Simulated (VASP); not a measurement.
A run of VASP 6.6.1:

POSCAR

```
Os
1.0
    0.0000000000      1.8866500000      1.9158250000
    1.8866500000      0.0000000000      1.9158250000
    1.8866500000      1.8866500000      0.0000000000
Os
1
Direct
    0.0000000000      0.0000000000      0.0000000000
```

The input INCAR.step1:

```
  PREC = Accurate
  ENCUT = 620
  ISMEAR = 0
  SIGMA = 0.15
  LREAL = False
  LASPH = True
  NELM = 120
  NBANDS = 14
  GGA = PE
  ALGO = Normal
  EDIFF = 1E-5
  LWAVE = True
  LCHARG = False
  GGA_COMPAT = False
```

INCAR.step2

```
  PREC = Accurate
  ENCUT = 620
  EDIFF = 1E-6
  ISMEAR = 0
  SIGMA = 0.15
  LREAL = False
  LASPH = True
  NELM = 120
  ALGO = Normal
  ISIF = 2
  LWAVE = False
  LCHARG = True
  METAGGA = R2SCAN
  LMIXTAU = True
  LELF = True
  LVHAR = True
  NBANDS = 14
  ISTART = 1
  GGA_COMPAT = False
```

The input KPOINTS:

```
regular mesh
0
Gamma
  20 20 20
```

Potentials or basis: VASP PAW PBE potentials, release 64 (Os_sv_GW).

Command:

```sh
$ cat potpaw_PBE.64/Os_sv_GW/POTCAR > POTCAR
$ cp INCAR.step1 INCAR
$ mpirun -np 1 vasp_std > vasp.out
$ cp INCAR.step2 INCAR
$ mpirun -np 1 vasp_std > vasp.out
```

Hardware: 1 thread of Intel(R) Xeon(R) 6975P-C (Granite Rapids), on a shared host.

**Question.** How long does it take, and how much memory?

**Answer.** It took 2.8 min on 1 thread of Intel(R) Xeon(R) 6975P-C (Granite Rapids), with other jobs on the host, peak memory 0.3 GiB. Counts: k points 641.
